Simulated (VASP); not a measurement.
# Cu in VASP: notebook

Runs on Cu. Level: LDA. Tasks: relaxation of the atoms.

Program: VASP 6.6.1. These are calculated values, not measurements. Logs are shortened: lines on timing, memory, paths and dates and some standing lists are left out, and cuts for length are marked.

**1. The cell of the first run**

The cell holds a slab with vacuum, 13 atoms: a = 4.975 Å, b = 4.975 Å, c = 18.918 Å, α = 90.00°, β = 90.00°, γ = 90.00°.

**2. Relaxation of the atoms, LDA**

INCAR reads:

```
  ALGO = Normal
  DIPOL = 0.5 0.5 0.319
  EDIFF = 1E-7
  EDIFFG = -0.025
  ENCUT = 520
  IBRION = 2
  IDIPOL = 3
  ISIF = 2
  ISMEAR = 0
  LASPH = T
  LCHARG = F
  LDIPOL = T
  LREAL = F
  LUSENCCL = F
  LWAVE = F
  NELM = 80
  NSW = 36
  PREC = Accurate
  SIGMA = 0.1
```

KPOINTS reads:

```
k-points
0
Gamma
  6 6 1
```

POSCAR reads:

```
Cu
1.0
    4.9751540563      0.0000000000      0.0000000000
    0.0000000000      4.9751540563      0.0000000000
    0.0000000000      0.0000000000     18.9178854445
Cu
13
Selective dynamics
Direct
    0.2500000000      0.2500000000      0.2114401217  F F F
    0.2500000000      0.7500000000      0.2114401217  F F F
    0.7500000000      0.2500000000      0.2114401217  F F F
    0.7500000000      0.7500000000      0.2114401217  F F F
    0.0000000000      0.0000000000      0.3017752139  F F F
    0.0000000000      0.5000000000      0.3017752139  F F F
    0.5000000000      0.0000000000      0.3017752139  F F F
    0.5000000000      0.5000000000      0.3017752139  F F F
    0.2500000000      0.2500000000      0.3921096502  F F F
    0.2500000000      0.7500000000      0.3921096502  F F F
    0.7500000000      0.2500000000      0.3921096502  F F F
    0.7500000000      0.7500000000      0.3921096502  F F F
    0.2500000000      0.2500000000      0.5316601305  F F T
```

Potentials or basis: VASP PAW LDA potentials, release 64 (Cu).

Started as:

```bash
$ cat potpaw_LDA.64/Cu/POTCAR > POTCAR
$ mpirun -np 1 vasp_std > vasp.out
```

OUTCAR:

```text
EDIFF = 1E-7
   EDIFFG = -0.025
   ENCUT = 520
   IBRION = 2
   ISIF = 2
   ISMEAR = 0
   LASPH = T
   LREAL = F
   NELM = 80
   NSW = 36
   PREC = Accurate

 ion  position               nearest neighbor table
   1  0.250  0.250  0.211-   5 2.45   6 2.45   7 2.45   8 2.45   2 2.49   3 2.49   2 2.49   3 2.49

   2  0.250  0.750  0.211-   5 2.45   6 2.45   7 2.45   8 2.45   1 2.49   4 2.49   1 2.49   4 2.49

   3  0.750  0.250  0.211-   5 2.45   6 2.45   7 2.45   8 2.45   1 2.49   4 2.49   4 2.49   1 2.49
[... 15 lines left out ...]
  11  0.750  0.250  0.392-   5 2.45   6 2.45   7 2.45   8 2.45   9 2.49  12 2.49  12 2.49   9 2.49

  12  0.750  0.750  0.392-   5 2.45   6 2.45   7 2.45   8 2.45  10 2.49  11 2.49  11 2.49  10 2.49

  13  0.250  0.250  0.532-   9 2.64

  LATTYP: Found a simple tetragonal cell.
 ALAT       =     4.9751540563
 C/A-ratio  =     3.8024722914

  Lattice vectors:

 A1 = (   4.9751540563,   0.0000000000,   0.0000000000)
 A2 = (   0.0000000000,   4.9751540563,   0.0000000000)
 A3 = (   0.0000000000,   0.0000000000,  18.9178854445)

Analysis of symmetry for initial positions (statically):
=====================================================================
 Subroutine PRICEL returns:
 Original cell was already a primitive cell.

 Routine SETGRP: Setting up the symmetry group for a
 simple tetragonal supercell.

 Subroutine GETGRP returns: Found  8 space group operations
 (whereof  2 operations were pure point group operations)
 out of a pool of 16 trial point group operations.

The static configuration has the point symmetry C_1h.
 The point group associated with its full space group is C_4v.

Analysis of symmetry for dynamics (positions and initial velocities):
=====================================================================
 Subroutine PRICEL returns:
 Original cell was already a primitive cell.

 Routine SETGRP: Setting up the symmetry group for a
 simple tetragonal supercell.

 Subroutine GETGRP returns: Found  8 space group operations
 (whereof  2 operations were pure point group operations)
 out of a pool of 16 trial point group operations.

The dynamic configuration has the point symmetry C_1h.
 The point group associated with its full space group is C_4v.

Analysis of constrained symmetry for selective dynamics:
=====================================================================
[... 145 lines left out ...]
   AEXX    =    0.0000 exact exchange contribution
   IVDW    =     0    specifies the selected vdW correction
   LEPSILON=     F    determine dielectric tensor
   LRPA    =     F    only Hartree local field effects (RPA)
 conjugate gradient relaxation of ions
 non-spin polarized calculation
 Gauss-broadening in eV      SIGMA  =   0.10
  energy-cutoff  :      520.00
  volume of cell :      468.26
 maximum number of plane-waves:     12644
 NGX is ok and might be reduce to    40

--------------------------------------- Ionic step        1  -------------------------------------------

 number of electron     143.0000176 magnetization

 Free energy of the ion-electron system (eV)
  ---------------------------------------------------
  ext. energy  EPLUGINS =         0.00000000
  ---------------------------------------------------
  free energy    TOTEN  =       -52.50258486 eV

  energy without entropy =      -52.47730840  energy(sigma->0) =      -52.48994663

------------------------ aborting loop because EDIFF is reached ----------------------------------------

  FORCE on cell =-STRESS in cart. coord.  units (eV):
  Direction    XX          YY          ZZ          XY          YZ          ZX
  --------------------------------------------------------------------------------------
  -------------------------------------------------------------------------------------
  Total       -6.1748014     -6.1748014     -3.3905665      0.0000000     -0.0000000      0.0000000
  in kB      -21.1274905    -21.1274905    -11.6010473      0.0000000     -0.0000000      0.0000000
  external PRESSURE =     -17.9520095 kB  Pullay stress =       0.0000000 kB
[... 169 lines left out ...]
  FREE ENERGIE OF THE ION-ELECTRON SYSTEM (eV)
  ---------------------------------------------------
  free  energy   TOTEN  =       -51.9365159362 eV

  energy  without entropy=      -51.9107907321  energy(sigma->0) =      -51.92365333

 dipolmoment           0.000000      0.000000      0.071286 electrons x Angstroem

--------------------------------------- Ionic step        5  -------------------------------------------

 number of electron     143.0000176 magnetization

------------------------ aborting loop because EDIFF is reached ----------------------------------------
[... 183 lines left out ...]
--------------------------------------- Ionic step        9  -------------------------------------------

 number of electron     143.0000177 magnetization

 dipolmoment           0.000000      0.000000     -0.082334 electrons x Angstroem

 Free energy of the ion-electron system (eV)
  ---------------------------------------------------
  ext. energy  EPLUGINS =         0.00000000
  ---------------------------------------------------
  free energy    TOTEN  =       -53.09508278 eV

  energy without entropy =      -53.07236934  energy(sigma->0) =      -53.08372606

 E-fermi :  -0.6380     XC(G=0):  -5.3590

 val. band max:       -0.6669462003   @ k =   0.1667   0.0000   0.0000
 cond. band min:      -0.5683419615   @ k =   0.1667   0.0000   0.0000
 fundamental gap:      0.0986042388
 Fermi energy:        -0.6380084082

 k-point     1 :       0.0000    0.0000    0.0000
  band No.  band energies     occupation
      1      -9.7071      2.00000
      2      -7.0291      2.00000
      3      -6.0699      2.00000
      4      -6.0699      2.00000
      5      -5.8654      2.00000
      6      -5.8259      2.00000
[... 849 lines left out ...]
     82       4.3840      0.00000
     83       5.5628      0.00000
 [bands above 83 left out]

------------------------ aborting loop because EDIFF is reached ----------------------------------------

 vacuum level on the upper side and lower side of the slab       (xc-potential included)        -0.396         0.248

  FORCE on cell =-STRESS in cart. coord.  units (eV):
  Direction    XX          YY          ZZ          XY          YZ          ZX
  --------------------------------------------------------------------------------------
  -------------------------------------------------------------------------------------
  Total       -6.3251248     -6.3251248      1.3942950      0.0000000      0.0000000      0.0000000
  in kB      -21.6418320    -21.6418320      4.7706723      0.0000000      0.0000000      0.0000000
  external PRESSURE =     -12.8376639 kB  Pullay stress =       0.0000000 kB
[... 28 lines left out ...]
  FREE ENERGIE OF THE ION-ELECTRON SYSTEM (eV)
  ---------------------------------------------------
  free  energy   TOTEN  =       -53.0950827768 eV

  energy  without entropy=      -53.0723693423  energy(sigma->0) =      -53.08372606

 reached required accuracy - stopping structural energy minimisation

 vacuum level on the upper side and lower side of the slab         3.490         4.149
```

OSZICAR:

```text
N       E                     dE             d eps       ncg     rms          rms(c)
DAV:   1     0.131425707314E+04    0.13143E+04   -0.59917E+04  1700   0.205E+03
DAV:   2     0.106067452791E+03   -0.12082E+04   -0.11736E+04  1700   0.440E+02
[... 199 lines left out ...]
DAV:   1    -0.530950329242E+02    0.15295E-04   -0.36756E-02  1764   0.450E-01    0.140E-02
DAV:   2    -0.530950837148E+02   -0.50791E-04   -0.53765E-04  2537   0.166E-01    0.119E-02
DAV:   3    -0.530950834758E+02    0.23901E-06   -0.42566E-05  2050   0.150E-01    0.791E-03
DAV:   4    -0.530950829531E+02    0.52269E-06   -0.62298E-06  2032   0.703E-02    0.516E-03
DAV:   5    -0.530950829128E+02    0.40382E-07   -0.19879E-06  2169   0.376E-02    0.427E-03
DAV:   6    -0.530950827278E+02    0.18498E-06   -0.11725E-06  2008   0.300E-02    0.663E-04
DAV:   7    -0.530950827768E+02   -0.49025E-07   -0.32351E-07  1560   0.102E-02
   9 F= -.53095083E+02 E0= -.53083726E+02  d E =-.345743E-04
```

It took 7.3 min on 1 × NVIDIA H100 80GB with 1 thread of Intel Xeon 8481C, shared host; peak memory 1.4 GiB.

What came out:

```
Free energy               : -53.0951 eV
Energy gained by relaxing : 45.6 meV/atom
Ionic steps               : 9
Band gap on the k mesh    : zero (an odd number of electrons rules out a gap without spin polarisation)
```

Step by step:
| step | energy change (eV) | largest force on free atoms (eV/Å) | pressure (GPa) |
| --- | --- | --- | --- |
| 1 | 0.0000 | 1.7236 | -1.80 |
| 2 | -0.1422 | 1.6868 | -1.76 |
| 3 | -0.5059 | 1.0609 | -1.56 |
| 4 | 0.5661 | 8.7006 | 0.52 |
| 5 | -0.5555 | 0.7531 | -1.47 |
| 6 | -0.5875 | 0.3328 | -1.20 |
| 7 | -0.5923 | 0.0684 | -1.30 |
| 8 | -0.5925 | 0.0267 | -1.28 |
| 9 | -0.5925 | 0.0009 | -1.28 |

Final structure:
```
Cu
1.0
     4.97515    0.00000    0.00000
     0.00000    4.97515    0.00000
     0.00000    0.00000   18.91789
Cu
13
Direct
  0.25000 0.25000 0.21144
  0.25000 0.75000 0.21144
  0.75000 0.25000 0.21144
  0.75000 0.75000 0.21144
  0.00000 0.00000 0.30178
  0.00000 0.50000 0.30178
  0.50000 0.00000 0.30178
  0.50000 0.50000 0.30178
  0.25000 0.25000 0.39211
  0.25000 0.75000 0.39211
  0.75000 0.25000 0.39211
  0.75000 0.75000 0.39211
  0.25000 0.25000 0.50637
```

Levels at points of the mesh, in eV from the Fermi level:
| k point | band 70 | band 71 | band 72 | band 73 | band 74 | band 75 |
| --- | --- | --- | --- | --- | --- | --- |
| (0.00, 0.00, 0.00) | -0.21 | -0.16 | -0.16 | -0.06 | -0.06 | 0.16 |
| (0.50, 0.00, 0.00) | -0.44 | 0.42 | 0.99 | 1.00 | 1.05 | 1.06 |
| (0.50, 0.50, 0.00) | -0.87 | -0.63 | -0.62 | -0.62 | 0.63 | 1.87 |

**3. Relaxation of the atoms, LDA**

INCAR reads:

```
  PREC = Accurate
  ENCUT = 520
  EDIFF = 1E-7
  ISMEAR = 0
  SIGMA = 0.1
  LREAL = False
  LASPH = True
  NELM = 60
  ALGO = Normal
  ISIF = 2
  LWAVE = False
  LCHARG = False
  LDIPOL = True
  IDIPOL = 3
  DIPOL = 0.5 0.5 0.315
  IBRION = 2
  NSW = 36
  EDIFFG = -0.025
  LUSENCCL = False
```

KPOINTS reads:

```
regular mesh
0
Gamma
  6 6 1
```

POSCAR: that of step 2 with these lines changed.

```diff
@@ -21,2 +21,2 @@
     0.7500000000      0.7500000000      0.3921096502  F F F
-    0.2500000000      0.2500000000      0.5316601305  F F T
+    0.5000000000      0.5000000000      0.4703424952  F F T
```

Potentials or basis: VASP PAW LDA potentials, release 64 (Cu).

Started as:

```bash
$ cat potpaw_LDA.64/Cu/POTCAR > POTCAR
$ mpirun -np 1 vasp_std > vasp.out
```

Wall time 2.5 min (1 × NVIDIA H100 80GB with 1 thread of Intel Xeon 8481C, shared host); peak memory 1.4 GiB.

The run converged. Its results:

```yaml
Free_energy: -54.3332 eV
Energy_gained_by_relaxing: 2.0 meV/atom
Ionic_steps: 3
Band_gap_on_the_k_mesh: zero (an odd number of electrons rules out a gap without spin polarisation)
```

The path:
| step | energy change (eV) | largest force on free atoms (eV/Å) | pressure (GPa) |
| --- | --- | --- | --- |
| 1 | 0.0000 | 0.6713 | -0.49 |
| 2 | -0.0171 | 0.3856 | -0.62 |
| 3 | -0.0260 | 0.0022 | -0.79 |

Final structure:
```yaml
crystal:
  lattice:
    - [4.97515, 0.00000, 0.00000]
    - [0.00000, 4.97515, 0.00000]
    - [0.00000, 0.00000, 18.91789]
  atoms:
    - { symbol: Cu, position: [0.25000, 0.25000, 0.21144] }
    - { symbol: Cu, position: [0.25000, 0.75000, 0.21144] }
    - { symbol: Cu, position: [0.75000, 0.25000, 0.21144] }
    - { symbol: Cu, position: [0.75000, 0.75000, 0.21144] }
    - { symbol: Cu, position: [0.00000, 0.00000, 0.30178] }
    - { symbol: Cu, position: [0.00000, 0.50000, 0.30178] }
    - { symbol: Cu, position: [0.50000, 0.00000, 0.30178] }
    - { symbol: Cu, position: [0.50000, 0.50000, 0.30178] }
    - { symbol: Cu, position: [0.25000, 0.25000, 0.39211] }
    - { symbol: Cu, position: [0.25000, 0.75000, 0.39211] }
    - { symbol: Cu, position: [0.75000, 0.25000, 0.39211] }
    - { symbol: Cu, position: [0.75000, 0.75000, 0.39211] }
    - { symbol: Cu, position: [0.50000, 0.50000, 0.47459] }
```

Levels at points of the mesh, in eV from the Fermi level:
```csv
k point,band 70,band 71,band 72,band 73,band 74,band 75
"(0.00, 0.00, 0.00)",-0.26,-0.26,-0.13,-0.11,0.01,0.48
"(0.50, 0.00, 0.00)",-0.34,0.25,0.95,0.97,1.03,1.03
"(0.50, 0.50, 0.00)",-1.03,-0.68,-0.68,-0.58,0.90,1.72
```

The gap in the log of VASP goes by the Fermi energy; the results here count the filled bands.